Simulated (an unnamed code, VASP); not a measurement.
# One calculation of LiTa2H2, two programs

Contents of INCAR:

```
ALGO = Normal
EDIFF = 1E-6
EDIFFG = -0.04
ENCUT = 600
GGA = PE
IBRION = 2
ISIF = 3
ISMEAR = 0
LASPH = True
LCHARG = False
LREAL = False
LWAVE = False
NELM = 100
NSW = 90
PREC = Accurate
SIGMA = 0.1
```

Contents of KPOINTS:

```
k-points
0
Gamma
  6 6 4
```

Contents of POSCAR:

```
LiTa2H2
1.0
    3.6915465000      0.0000000000      0.0000000000
   -1.8457732500      3.1969730400      0.0000000000
    0.0000000000      0.0000000000      5.8196561600
Li Ta H
1 2 2
Direct
    0.0000000000      0.0000000000      0.0000000000
    0.3333333300      0.6666666700      0.6442000300
    0.6666666700      0.3333333300      0.3557999700
    0.3333333300      0.6666666700      0.2601999900
    0.6666666700      0.3333333300      0.7398000100
```

Input for the unnamed code:

```yaml
crystal:
  lattice:
    - [3.6915465, 0.0, 0.0]
    - [-1.84577325, 3.19697304, 0.0]
    - [0.0, 0.0, 5.81965616]
  atoms:
    - { symbol: Li, position: [0.0, 0.0, 0.0] }
    - { symbol: Ta, position: [0.33333333, 0.66666667, 0.64420003] }
    - { symbol: Ta, position: [0.66666667, 0.33333333, 0.35579997] }
    - { symbol: H, position: [0.33333333, 0.66666667, 0.26019999] }
    - { symbol: H, position: [0.66666667, 0.33333333, 0.73980001] }
basis:
  ecutwfc: 420
kpoints:
  mp_grid: { grid: [6, 6, 4] }
hamiltonian:
  xc: pbe
scf:
  occupations: { method: gaussian, width: 0.1 }
  lower_state_search: "off"
output:
  forces: true
  stress: true
  eigenvalues: true
relax:
  adjacent_minimum: "off"
  f_tol: 0.04
  max_steps: 70
  cell: { stress_tol: 0.4 }
```

Change from the starting cell: species swapped into the TbAl2Si2 type (P-3m1, No. 164).

Alike in both runs: task relaxation of cell and atoms; functional PBE; k mesh 6 × 6 × 4; occupations gaussian, width 0.1 eV; no spin polarisation.

|  | VASP | unnamed code |
| --- | --- | --- |
| version | VASP 6.6.1 | unnamed code |
| potentials or method | VASP PAW PBE potentials, release 64 (Li_sv, Ta_pv, H), cutoff 600 eV | scalar-relativistic, plane waves, PAW |
| valence electrons in the cell | 27 | 31 |

```csv
,VASP,unnamed code,unnamed code less VASP
"gap on the k mesh at the Fermi level, each at its own relaxed structure (eV)",none,none,-
relaxed volume (Å³/atom),11.34,12.89,+1.548
relaxed cell length with the largest relative difference (Å),2.938,3.394,+0.4557
```

A gap of «none» marks a metal or a gap that the smearing closes. One of these differences is far larger than is usual between the two programs; its cause wasn't traced. VASP's potentials hold 27 valence electrons a cell and the unnamed code's 31, so a difference there can come from the potentials and not from the codes.

Spin-orbit coupling is off throughout. Noted on VASP's run: the cutoff is short for stress, so the pressure is rough; the volume moved by over 15 %.

How long it took:

- unnamed code: 16 s of wall time on 1 thread of an Arm Neoverse V2, started by `dft run input.yaml --threads 1 --pin off --max-ram 2048MiB --backend cpu --events-out ev --progress --plain --runs-dir out`.

Each run was timed once on a host shared with other jobs, which can slow it. The unnamed code's time covers its whole relaxation, of 8 steps. The unnamed code was a development build.
